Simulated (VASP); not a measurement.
A run of VASP 6.6.1 is set up as follows.

The input INCAR:

```
SYSTEM = Mn
PREC = Accurate
ENCUT = 600
EDIFF = 1E-6
ISMEAR = -1
SIGMA = 0.1
LREAL = .False.
LASPH = .True.
NELM = 80
ALGO = Normal
ISIF = 3
LWAVE = .False.
LCHARG = .False.
GGA = PE
IBRION = 2
NSW = 80
EDIFFG = -0.01
```

Contents of KPOINTS:

```
regular mesh
0
Gamma
  6 6 6
  0 0 0
```

The input POSCAR:

```
Mn
1.0
    4.5467736727      0.0000000000      0.0000000000
    0.0000000000      4.5467736727      0.0000000000
    0.0000000000      0.0000000000      4.5467736727
Mn
8
Direct
    0.0000000000      0.0000000000      0.0000000000
    0.5000000000      0.5000000000      0.5000000000
    0.2500000000      0.0000000000      0.5000000000
    0.7500000000      0.0000000000      0.5000000000
    0.5000000000      0.2500000000      0.0000000000
    0.5000000000      0.7500000000      0.0000000000
    0.0000000000      0.5000000000      0.2500000000
    0.0000000000      0.5000000000      0.7500000000
```

Potentials or basis: VASP PAW PBE potentials, release 64 (Mn_pv).

Launch:

```console
$ cat potpaw_PBE.64/Mn_pv/POTCAR > POTCAR
$ mpirun -np 1 vasp_std > vasp.out
```

(1) What does it give for the relaxed volume?

(2) Predict the relaxed cell.

(3) Estimate the space group after relaxing (to 0.1 Å).

(4) Predict the band gap on the k mesh.

Results:

(1) 10.80 Å³/atom.

(2) a = 4.420 Å, b = 4.420 Å, c = 4.420 Å, α = 90.00°, β = 90.00°, γ = 90.00°.

(3) Pm-3n (No. 223).

(4) zero (bands 52 and 53 overlap by 0.28 eV).

Caveat: the run has no spin polarisation.

The PBE cell relaxation behind this (8 atoms in its input) took 24 min on one MPI rank of AMD EPYC 7R13. The host was shared with other jobs, which can slow a run.
